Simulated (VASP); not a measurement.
## Pb: single point with PBE

The system is Pb.

```
Pb
1.0
     0.00000    2.53788    2.53788
     2.53788    0.00000    2.53788
     2.53788    2.53788    0.00000
Pb
1
Direct
  0.00000 0.00000 0.00000
```

```yaml
Program: VASP 6.6.1
Task: single point
Functional: PBE
Potentials_or_basis: VASP PAW PBE potentials, release 64 (Pb_d)
Cutoff: 400 eV
k_mesh: 11 × 11 × 11
Occupations: fermi-dirac, width 0.1 eV
Spin: no spin polarisation
Dipole_correction: no
k_mesh_for_the_DOS: 17 × 17 × 17
Occupations_for_the_DOS: tetrahedron
Further_INCAR_settings: ALGO = Normal; EDIFF = 1e-06
```

The valence electrons inside the program's atomic spheres are Pb 11.92.

Levels at points of the mesh, in eV from the Fermi level:
| k point | band 5 | band 6 | band 7 | band 8 | band 9 | band 10 |
| --- | --- | --- | --- | --- | --- | --- |
| (0.00, 0.00, 0.00) | -16.96 | -11.30 | 6.80 | 6.80 | 6.80 | 9.67 |

It took 20 s on 1 thread of Intel Xeon 8481C, on a shared host, peak memory 0.16 GiB.

Caveat: spin-orbit coupling is left out, which moves the levels of the heavy elements.
